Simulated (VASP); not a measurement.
A run of VASP 6.6.1:

Contents of INCAR:

```
ALGO     = Normal         # electronic algorithm
EDIFF    = 1E-6           # SCF threshold, eV
ENCUT    = 520            # plane-wave cutoff, eV
GGA      = PS             # functional
ISIF     = 2              # what is computed and relaxed
ISMEAR   = 0              # smearing method
LASPH    = T              # aspherical terms in the spheres
LCHARG   = F              # write CHGCAR
LREAL    = Auto         
LWAVE    = F              # write WAVECAR
NBANDS   = 46             # bands
NELECT   = 64.0         
NELM     = 60             # most SCF steps
PREC     = Accurate       # precision mode
SIGMA    = 0.02           # smearing width, eV
```

Contents of KPOINTS:

```
k-points
0
Gamma
  3 3 3
```

The input POSCAR:

```
HC16
1.0
    0.0000000000      3.5700000000      3.5700000000
    3.5700000000      0.0000000000      3.5700000000
    3.5700000000      3.5700000000      0.0000000000
C H
16 1
Direct
   -0.0192359944      0.0246654062      0.0001794118
    0.1228149860      0.1189855742      0.1285102241
   -0.0094761905      0.0009467787      0.5008305322
    0.1168959384      0.1369570028      0.6166205882
   -0.0083904762      0.4890599440      0.0044476190
    0.1264929972      0.5994053221      0.1387406162
   -0.0145595238      0.5063435574      0.5039001401
    0.1178456583      0.6238470588      0.6262845938
    0.4961186275     -0.0033956583      0.0012642857
    0.6142544818      0.1255502801      0.1293295518
    0.4910501401      0.0022159664      0.5029904762
    0.6169110644      0.1253172269      0.6273057423
    0.4945365546      0.4975427171      0.0036376751
    0.6175462185      0.6221450980      0.1298803922
    0.4916035014      0.4990586835      0.5031082633
    0.6124268908      0.6273591036      0.6280453782
    1.0692507003      0.8163084034     -0.1040467787
```

Potentials or basis: VASP PAW PBE potentials, release 64 (C, H).

Run with:

```sh
$ cat potpaw_PBE.64/C/POTCAR potpaw_PBE.64/H/POTCAR > POTCAR
$ mpirun -np 1 vasp_std > vasp.out
```

Hardware: 1 thread of Intel(R) Xeon(R) 6975P-C (Granite Rapids), with other jobs on the host.

**Question.** How long does it take, and how much memory?

**Answer.** It took 2.4 min on 1 thread of Intel(R) Xeon(R) 6975P-C (Granite Rapids), on a shared host, peak memory 0.24 GiB. Counts: scf iterations 14, k points 14.
